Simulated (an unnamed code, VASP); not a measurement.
**Two plane-wave programs on Cu2O**

```
Cu O
1.0
     4.29822    0.00000    0.00000
     0.00000    4.29822    0.00000
     0.00000    0.00000    4.29822
Cu O
4 2
Direct
  0.25000 0.25000 0.75000
  0.75000 0.25000 0.25000
  0.25000 0.75000 0.25000
  0.75000 0.75000 0.75000
  0.50000 0.50000 0.50000
  0.00000 0.00000 0.00000
```

Alike in both runs: functional PBE; k mesh 8 × 8 × 8; occupations gaussian, width 0.02 eV; no spin polarisation.

The unnamed code relaxed the structure, and its values are those at the end. VASP's run is a single point on that final structure, the one shown.

|  | VASP | unnamed code |
| --- | --- | --- |
| version | VASP 6.6.1 | unnamed code |
| potentials or method | VASP PAW PBE potentials, release 64 (Cu, O) | scalar-relativistic, plane waves, PAW |
| plane-wave cutoff (eV) | 600 | 420 |
| valence electrons in the cell | 56 | 88 |

The unnamed code gave:

```
gap on the k mesh at the Fermi level (eV) : 0.48
least direct gap on the mesh (eV)         : 0.48
pressure (GPa)                            : 0.0
```

Problem. What did VASP give for the same quantities?

Solution. gap on the k mesh at the Fermi level (eV): 0.48; least direct gap on the mesh (eV): 0.48; pressure (GPa): 0.6.

The functional is the same, so the differences come from potentials, cutoffs and numerics. VASP's potentials hold 56 valence electrons a cell and the unnamed code's 88, so a difference there can come from the potentials and not from the codes.

Cost of the runs:

- unnamed code: 26 s of wall time on 4 threads of an Intel Xeon Platinum 8259CL (Skylake/Cascade Lake), started by `dft run input.yaml --threads 4 --pin off --max-ram 6144MiB --backend cpu --events-out ev --progress --plain --runs-dir out`.

Each run was timed once on a shared host, so it is rough. The unnamed code's time covers its whole relaxation, of 7 steps. The unnamed code was a development build.
